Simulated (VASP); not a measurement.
# Au (Fm-3m) in VASP: single point with LDA

Aim: the single point of Au with LDA.

Everything below comes from runs of VASP 6.6.1. Logs are shortened: lines on timing, memory, paths and dates and some standing lists are left out, and cuts for length are marked.

## 1. The cell of the first run

It takes space group Fm-3m (No. 225, cubic). The conventional cell has a = 3.533 Å, b = 3.533 Å, c = 3.533 Å, α = 90.00°, β = 90.00°, γ = 90.00°. Within 3.3 Å of Au (site symmetry m-3m) lie 12 Au at 2.50 Å.

## 2. Single point, LDA (11.02 Å³/atom)

INCAR reads:

```
SYSTEM = Au
  PREC = Accurate
  ENCUT = 500
  EDIFF = 1E-6
  ISMEAR = 0
  SIGMA = 0.05
  LREAL = .FALSE.
  LASPH = .TRUE.
  NELM = 120
  ALGO = Normal
  ISIF = 2
  LWAVE = .FALSE.
  LCHARG = .FALSE.
  NBANDS = 12
  GGA_COMPAT = .FALSE.
```

KPOINTS reads:

```
regular mesh
0
G
  22 22 22
  0 0 0
```

POSCAR reads:

```
Au
1.0
    0.0000000000      1.7662615358      1.7662615358
    1.7662615358      0.0000000000      1.7662615358
    1.7662615358      1.7662615358      0.0000000000
Au
1
Direct
    0.0000000000      0.0000000000      0.0000000000
```

Potentials or basis: VASP PAW LDA potentials, release 64 (Au).

Run with:

```
$ cat potpaw_LDA.64/Au/POTCAR > POTCAR
$ mpirun -np 1 vasp_std > vasp.out
```

OUTCAR:

```text
SYSTEM = Au
   PREC = Accurate
   ENCUT = 500
   EDIFF = 1E-6
   ISMEAR = 0
   LREAL = .FALSE.
   LASPH = .TRUE.
   NELM = 120
   ISIF = 2

 ion  position               nearest neighbor table
   1  0.000  0.000  0.000-

  LATTYP: Found a face centered cubic cell.
 ALAT       =     3.5325230716

  Lattice vectors:

 A1 = (   0.0000000000,   1.7662615358,   1.7662615358)
 A2 = (   1.7662615358,   0.0000000000,   1.7662615358)
 A3 = (   1.7662615358,   1.7662615358,   0.0000000000)

Analysis of symmetry for initial positions (statically):
=====================================================================
 Subroutine PRICEL returns:
 Original cell was already a primitive cell.

 Routine SETGRP: Setting up the symmetry group for a
 face centered cubic supercell.

 Subroutine GETGRP returns: Found 48 space group operations
 (whereof 48 operations were pure point group operations)
 out of a pool of 48 trial point group operations.

The static configuration has the point symmetry O_h .

Analysis of symmetry for dynamics (positions and initial velocities):
=====================================================================
 Subroutine PRICEL returns:
 Original cell was already a primitive cell.

 Routine SETGRP: Setting up the symmetry group for a
 face centered cubic supercell.

 Subroutine GETGRP returns: Found 48 space group operations
 (whereof 48 operations were pure point group operations)
 out of a pool of 48 trial point group operations.

The dynamic configuration has the point symmetry O_h .

 Subroutine INISYM returns: Found 48 space group operations
 (whereof 48 operations are pure point group operations),
 and found     1 'primitive' translations

----------------------------------------------------------------------------------------

                                     Primitive cell

  volume of cell :      11.0203

  direct lattice vectors                    reciprocal lattice vectors
     0.000000000  1.766261536  1.766261536    -0.283083785  0.283083785  0.283083785
     1.766261536  0.000000000  1.766261536     0.283083785 -0.283083785  0.283083785
     1.766261536  1.766261536  0.000000000     0.283083785  0.283083785 -0.283083785

  length of vectors
     2.497871019  2.497871019  2.497871019     0.490315498  0.490315498  0.490315498

  position of ions in fractional coordinates (direct lattice)
     0.000000000  0.000000000  0.000000000

  ion indices of the primitive-cell ions
   primitive index   ion index
                 1           1

----------------------------------------------------------------------------------------

[... 80 lines left out ...]
   NELECT =      11.0000    total number of electrons
   NUPDOWN=      -1.0000    fix difference up-down
   EMIN   =  10.00;   EMAX   =-10.00  energy-range for DOS
   EFERMI =   0.00;   METHOD = LEGACY
   ISMEAR =     0;   SIGMA  =   0.05  broadening in eV -4-tet -1-fermi 0-gaus
   EFERMI_NEDOS =   21; number of points for ismear=-14 and -15
   IALGO  =     38    algorithm
   IMIX   =      4    mixing-type and parameters
     AMIX     =   0.40;   BMIX     =  1.00
     AMIX_MAG =   1.60;   BMIX_MAG =  1.00
  volume/ion in A,a.u.               =      11.02        74.37
  Fermi-wavevector in a.u.,A,eV,Ry     =   1.636091  3.091763 36.419978  2.676793
  Thomas-Fermi vector in A             =   2.727455
   LORBIT       =      0    0 simple, 1 ext, 2 COOP (PROOUT), +10 PAW based schemes
   GGA     = CA    functional components
   LHFCALC =     F    Hartree Fock is set to
   AEXX    =    0.0000 exact exchange contribution
   IVDW    =     0    specifies the selected vdW correction
   LEPSILON=     F    determine dielectric tensor
   LRPA    =     F    only Hartree local field effects (RPA)
 non-spin polarized calculation
 Gauss-broadening in eV      SIGMA  =   0.05
  energy-cutoff  :      500.00
  volume of cell :       11.02
 maximum number of plane-waves:       295
   NGX =  9   NGY =  9   NGZ =  9

 number of electron      11.0000001 magnetization

 Free energy of the ion-electron system (eV)
  ---------------------------------------------------
  ext. energy  EPLUGINS =         0.00000000
  ---------------------------------------------------
  free energy    TOTEN  =        -1.63240985 eV

  energy without entropy =       -1.63174612  energy(sigma->0) =       -1.63207798

 E-fermi :  19.2588     XC(G=0): -15.6315

 val. band max:       19.2553343257   @ k =  -0.4091   0.1364   0.0455
 cond. band min:      19.2803749832   @ k =  -0.2273   0.2727   0.0455
 fundamental gap:      0.0250406575
 Fermi energy:        19.2588425137

 k-point     1 :       0.0000    0.0000    0.0000
  band No.  band energies     occupation
      1       3.2046      2.00000
      2      10.7249      2.00000
      3      10.7249      2.00000
      4      10.7249      2.00000
      5      13.9513      2.00000
      6      13.9513      2.00000
      7      31.2966      0.00000
      8      37.9408      0.00000
      9      37.9408      0.00000
     10      37.9408      0.00000
     11      44.6556      0.00000
     12      55.3189      0.00000
[... 331 lines left out ...]
 k-point    24 :      -0.4545    0.0455    0.0000
  band No.  band energies     occupation
      1       6.1595      2.00000
      2      10.5254      2.00000
      3      10.6736      2.00000
      4      14.6388      2.00000
      5      16.3456      2.00000
      6      17.2732      2.00000
      7      25.2881      0.00000
      8      31.2069      0.00000
      9      38.2275      0.00000
     10      38.6909      0.00000
     11      50.5619      0.00000
     12      51.4251      0.00000

 [... further k-points ...]

------------------------ aborting loop because EDIFF is reached ----------------------------------------

  FORCE on cell =-STRESS in cart. coord.  units (eV):
  Direction    XX          YY          ZZ          XY          YZ          ZX
  --------------------------------------------------------------------------------------
  -------------------------------------------------------------------------------------
  Total       17.0372701     17.0372701     17.0372701      0.0000000      0.0000000     -0.0000000
  in kB     2476.9404218   2476.9404218   2476.9404218      0.0000000      0.0000000     -0.0000000
  external PRESSURE =    2476.9404218 kB  Pullay stress =       0.0000000 kB

 VOLUME and BASIS-vectors are now :
 -----------------------------------------------------------------------------
  energy-cutoff  :      500.00
  volume of cell :       11.02
      direct lattice vectors                 reciprocal lattice vectors
     0.000000000  1.766261536  1.766261536    -0.283083785  0.283083785  0.283083785
     1.766261536  0.000000000  1.766261536     0.283083785 -0.283083785  0.283083785
     1.766261536  1.766261536  0.000000000     0.283083785  0.283083785 -0.283083785

 POSITION                                       TOTAL-FORCE (eV/Angst)
 -----------------------------------------------------------------------------------
      0.00000      0.00000      0.00000         0.000000     -0.000000     -0.000000
 -----------------------------------------------------------------------------------
    total drift:                                0.000000     -0.000000      0.000000

  FREE ENERGIE OF THE ION-ELECTRON SYSTEM (eV)
  ---------------------------------------------------
  free  energy   TOTEN  =        -1.6324098454 eV

  energy  without entropy=       -1.6317461192  energy(sigma->0) =       -1.63207798
```

OSZICAR:

```text
N       E                     dE             d eps       ncg     rms          rms(c)
DAV:   1     0.542447838314E+02    0.54245E+02   -0.57124E+03  8000   0.834E+02
DAV:   2    -0.119022287347E+01   -0.55435E+02   -0.53180E+02  9508   0.211E+02
DAV:   3    -0.192283759663E+01   -0.73261E+00   -0.73211E+00  9576   0.222E+01
DAV:   4    -0.192466636514E+01   -0.18288E-02   -0.18287E-02  9640   0.129E+00
DAV:   5    -0.192467420725E+01   -0.78421E-05   -0.78412E-05  9804   0.749E-02    0.371E+01
DAV:   6    -0.171858032071E+01    0.20609E+00   -0.15104E-01  9024   0.357E+00    0.218E+01
DAV:   7    -0.163564402171E+01    0.82936E-01   -0.10802E-01  9200   0.292E+00    0.138E+00
DAV:   8    -0.163239208576E+01    0.32519E-02   -0.10380E-02  9020   0.102E+00    0.175E-01
DAV:   9    -0.163240605848E+01   -0.13973E-04   -0.34982E-05  9544   0.582E-02    0.278E-02
DAV:  10    -0.163240983593E+01   -0.37775E-05   -0.22067E-06  9368   0.937E-03    0.393E-03
DAV:  11    -0.163240984538E+01   -0.94495E-08   -0.92689E-08  5632   0.284E-03
   1 F= -.16324098E+01 E0= -.16320780E+01  d E =-.663726E-03
```

Run time: 28 s. Hardware: 1 thread of Intel Xeon 8481C, shared host; peak memory 0.15 GiB.

Results:

| Quantity | Value |
| --- | --- |
| Free energy | -1.6324 eV |
| Pressure | 247.7 GPa |
| Band gap on the k mesh | zero (an odd number of electrons rules out a gap without spin polarisation) |

Levels at points of the mesh, in eV from the Fermi level:
| k point | band 3 | band 4 | band 5 | band 6 | band 7 | band 8 | band 9 | band 10 |
| --- | --- | --- | --- | --- | --- | --- | --- | --- |
| (0.00, 0.00, 0.00) | -8.53 | -8.53 | -5.31 | -5.31 | 12.04 | 18.68 | 18.68 | 18.68 |
| (0.50, 0.00, 0.00) | -8.67 | -3.74 | -2.75 | -2.75 | 5.84 | 11.68 | 19.15 | 19.15 |
| (0.50, 0.50, 0.00) | -2.80 | -2.03 | -2.03 | -0.74 | 10.02 | 10.45 | 10.45 | 22.06 |

Caveat: the cell stands under pressure; spin-orbit coupling is left out, which moves the levels of the heavy elements.

The gap in the log of VASP goes by the Fermi energy; the results here count the filled bands.